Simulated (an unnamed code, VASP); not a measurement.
**MgSe in VASP and in the unnamed code**

```xyz
4
Lattice="4.2215 0.0000 0.0000 -2.1107 3.6559 0.0000 0.0000 0.0000 6.7486" Properties=species:S:1:pos:R:3 pbc="T T T"
Mg    2.1107    1.2186    3.3629
Mg    0.0000    2.4373    6.7372
Se    2.1107    1.2186    5.9164
Se    0.0000    2.4373    2.5421
```

Change from the starting cell: zz strain of -1 %, PAW files.

Alike in both runs: task electric field gradients; functional PBE; k mesh 7 × 7 × 4; occupations fermi-dirac, width 0.01 eV; no spin polarisation.

|  | VASP | unnamed code |
| --- | --- | --- |
| version | VASP 6.6.1 | unnamed code |
| potentials or method | VASP PAW PBE potentials, release 64 (Mg, Se) | PAW with the unnamed code's default frozen-core files, scalar-relativistic |
| plane-wave cutoff (eV) | 520 | 420 |
| valence electrons in the cell | 16 | 52 |

```csv
,VASP,unnamed code,unnamed code less VASP
gap on the k mesh at the Fermi level (eV),2.69,2.69,+0.007
pressure (GPa),1.6,1.6,+0.05
"traceless stress, the component that is largest in VASP (GPa)",0.58,0.57,-0.009
rms of the force components (eV/Å),0.050,0.051,+0.0002
size of Vzz on the site where it differs most (V/Å²),5.7,5.5,-0.15
```

Atom by atom the forces differ by 0.000 eV/Å (rms over components). VASP's potentials hold 16 valence electrons a cell and the unnamed code's 52, so a difference there can come from the potentials and not from the codes.

Cost of the runs:

|  | VASP | unnamed code |
| --- | --- | --- |
| wall time | not given | 11 s |
| run on | 1 core | 1 thread |
| processor | Intel Xeon 8259CL | Arm Neoverse V1 |
| launch command | `mpirun -np 1 vasp_std > vasp.out` | `dft run input.yaml --threads 1 --pin off --max-ram 6144MiB --backend cpu --events-out ev --progress --plain --runs-dir out` |

Each run was timed once on a shared host, so it is rough. A run may also have computed things that aren't shown. The unnamed code was a development build. These times show the scale of the cost.
